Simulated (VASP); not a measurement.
# W: single point with LDA

The system is W.

```
W
1.0
    -1.59883    1.59883    1.59883
     1.59883   -1.59883    1.59883
     1.59883    1.59883   -1.59883
W
1
Direct
  0.00000 0.00000 0.00000
```

```json
{"Program": "VASP 6.6.1", "Task": "single point", "Functional": "LDA", "Potentials or basis": "VASP PAW LDA potentials, release 64 (W_sv)", "Cutoff": "500 eV", "k mesh": "18 × 18 × 18", "Occupations": "gaussian, width 0.1 eV", "Spin": "no spin polarisation", "Dipole correction": "no", "Further INCAR settings": "ALGO = Normal; EDIFF = 1e-06; NBANDS = 13"}
```

| Property | Result |
| --- | --- |
| Pressure | -16.0 GPa |
| Band gap on the k mesh | zero (bands 7 and 8 overlap by 6.13 eV) |

Levels at points of the mesh, in eV from the Fermi level:
```csv
k point,band 4,band 5,band 6,band 7,band 8,band 9,band 10,band 11
"(0.00, 0.00, 0.00)",-37.63,-9.36,-1.20,-1.20,-1.20,2.12,2.12,14.52
"(0.50, 0.00, 0.00)",-37.63,-6.05,-3.43,0.74,2.01,2.93,5.87,10.60
"(0.50, 0.50, 0.50)",-38.46,-5.59,-5.59,4.94,4.94,4.94,8.12,8.12
```

Wall time 14 s on 1 thread of Intel Xeon 8481C, with other jobs on the host, peak memory 0.15 GiB.

Caveat: the cell stands under tension; spin-orbit coupling is left out, which moves the levels of the heavy elements.
